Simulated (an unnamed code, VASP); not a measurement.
Two plane-wave programs on CoSn

INCAR

```
SYSTEM = CoSn
PREC = Accurate
ENCUT = 600
EDIFF = 1E-6
ISMEAR = 0
SIGMA = 0.1
LREAL = .False.
LASPH = .True.
NELM = 120
ALGO = Normal
ISIF = 2
LWAVE = .False.
LCHARG = .False.
GGA = PS
NBANDS = 44
GGA_COMPAT = .False.
```

File KPOINTS:

```
Automatic mesh
0
Gamma
  6 6 4
  0 0 0
```

The input POSCAR:

```
CoSn
1.0
    5.2460399276      0.0000000000      0.0000000000
   -2.6230199638      4.5432038466      0.0000000000
    0.0000000000      0.0000000000      4.1875903000
Co Sn
3 3
Direct
    0.0000000000      0.5000000000      0.0000000000
    0.5000000000      0.5000000000      0.0000000000
    0.5000000000      0.0000000000      0.0000000000
    0.6666666700      0.3333333300      0.5000000000
    0.3333333300      0.6666666700      0.5000000000
    0.0000000000      0.0000000000      0.0000000000
```

Input for the unnamed code:

```yaml
crystal:
  lattice:
    - [5.2460399276, 0.0, 0.0]
    - [-2.6230199638, 4.5432038466, 0.0]
    - [0.0, 0.0, 4.1875903]
  atoms:
    - { symbol: Co, position: [0.0, 0.5, 0.0] }
    - { symbol: Co, position: [0.5, 0.5, 0.0] }
    - { symbol: Co, position: [0.5, 0.0, 0.0] }
    - { symbol: Sn, position: [0.66666667, 0.33333333, 0.5] }
    - { symbol: Sn, position: [0.33333333, 0.66666667, 0.5] }
    - { symbol: Sn, position: [0.0, 0.0, 0.0] }
basis:
  ecutwfc: 420
kpoints:
  mp_grid: { grid: [6, 6, 4] }
hamiltonian:
  xc: pbesol
scf:
  occupations: { method: gaussian, width: 0.1 }
output:
  forces: true
  stress: true
  eigenvalues: true
```

Alike in both runs: task single point; functional PBEsol; k mesh 6 × 6 × 4; occupations gaussian, width 0.1 eV; no spin polarisation.

|  | VASP | unnamed code |
| --- | --- | --- |
| version | VASP 6.6.1 | unnamed code |
| potentials or method | VASP PAW PBE potentials, release 64 (Co, Sn_d) | scalar-relativistic, plane waves, PAW |
| plane-wave cutoff (eV) | 600 | 420 |
| valence electrons in the cell | 69 | 93 |

The unnamed code gave:

| Item | Value |
| --- | --- |
| gap on the k mesh at the Fermi level (eV) | none |
| pressure (GPa) | -2.0 |
| traceless stress, the component that is largest in VASP (GPa) | -0.36 |

Task: Estimate VASP's values.

Result: gap on the k mesh at the Fermi level (eV): none; pressure (GPa): -2.0; traceless stress, the component that is largest in VASP (GPa): -0.42.

VASP's potentials were made for PBE, not for PBEsol. A gap of «none» marks a metal or a gap that the smearing closes. VASP's potentials hold 69 valence electrons a cell and the unnamed code's 93, so a difference there can come from the potentials and not from the codes.

The k mesh is coarse, so the values compare programs but aren't converged.

How long it took:

- unnamed code: 6.4 s of wall time on 2 threads of an Intel Xeon at 2.7 GHz, started by `dft run input.yaml --threads 2 --pin off --max-ram 5120MiB --backend cpu --events-out ev --progress --plain --runs-dir out`.

Each time is that of a single run on a host shared with other jobs, which can slow it. A run may also have computed things that aren't shown. The unnamed code was a development build.
